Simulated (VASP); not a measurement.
PtSe2, 3 atoms in the cell. The cell holds a sheet with vacuum, 3 atoms: a = 3.707 Å, b = 3.707 Å, c = 29.040 Å, α = 90.00°, β = 90.00°, γ = 120.00°. 

* Program: VASP 6.6.1
* Task: single point
* Functional: PBE
* Dispersion: D3(BJ)
* Potentials or basis: VASP PAW PBE potentials, release 64 (Se, Pt)
* Cutoff: 400 eV
* k mesh: 12 × 12 × 1
* Occupations: gaussian, width 0.03 eV
* Spin: no spin polarisation
* Dipole correction: yes
* Further INCAR settings: ALGO = Normal; EDIFF = 1e-06; NBANDS = 18; NELMDL = -8

Potentials or basis: VASP PAW PBE potentials, release 64 (Se, Pt).

Run with:

```bash
$ cat potpaw_PBE.64/Se/POTCAR potpaw_PBE.64/Pt/POTCAR > POTCAR
$ mpirun -np 1 vasp_std > vasp.out
```

Hardware: 1 thread of Intel(R) Xeon(R) Processor (Emerald Rapids), with other jobs on the host.

Task: How long does it take, and how much memory?

Result: Run time: 120 s on 1 thread of Intel(R) Xeon(R) Processor (Emerald Rapids), with other jobs on the host, peak memory 0.34 GiB. Counts: scf iterations 27, k points 19.
